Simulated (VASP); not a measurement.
Crystal: YN.

```
Y N
1.0
     0.00000    2.64799    2.64799
     2.64799    0.00000    2.64799
     2.64799    2.64799    0.00000
Y N
1 1
Cartesian
  0.0000 0.0000 0.0000
  3.9720 3.9720 3.9720
```

Base run:

| Property | Result |
| --- | --- |
| Program | VASP 6.6.1 |
| Functional | RPBE |
| Potentials or basis | VASP PAW PBE potentials, release 64 (Y_sv, N) |
| Cutoff | 600 eV |
| k mesh | 6 × 6 × 6 |
| Occupations | gaussian, width 0.1 eV |
| Spin | no spin polarisation |
| Hubbard terms | Y d U = 7.2 eV |

Its results: band gap on the k mesh 1.52 eV (least direct gap 2.48 eV); pressure 19.9 GPa.

**Question.** The run is repeated on the same cell with these changes: functional from RPBE to BLYP; hubbard terms from Y d U = 7.2 eV to none. What comes out?

**Answer.** Band gap on the k mesh 2.26 eV (least direct gap 2.36 eV); pressure 2.1 GPa.

Several settings changed at once.

Caveats: the PAW data sets were made with another functional, which shifts forces and pressure a little; the cell stands under pressure (at least some runs).

A k mesh can miss the band edges.

Wall-clock times with 2 atoms in the input: RPBE+U single point, 22 s; BLYP single point, 40 s. They ran on one MPI rank of AMD EPYC 7R43 (Zen 3). Launch command: `mpirun -np 1 vasp_std > vasp.out`. This isn't a like-for-like benchmark. The hosts were shared, so the times are rough.
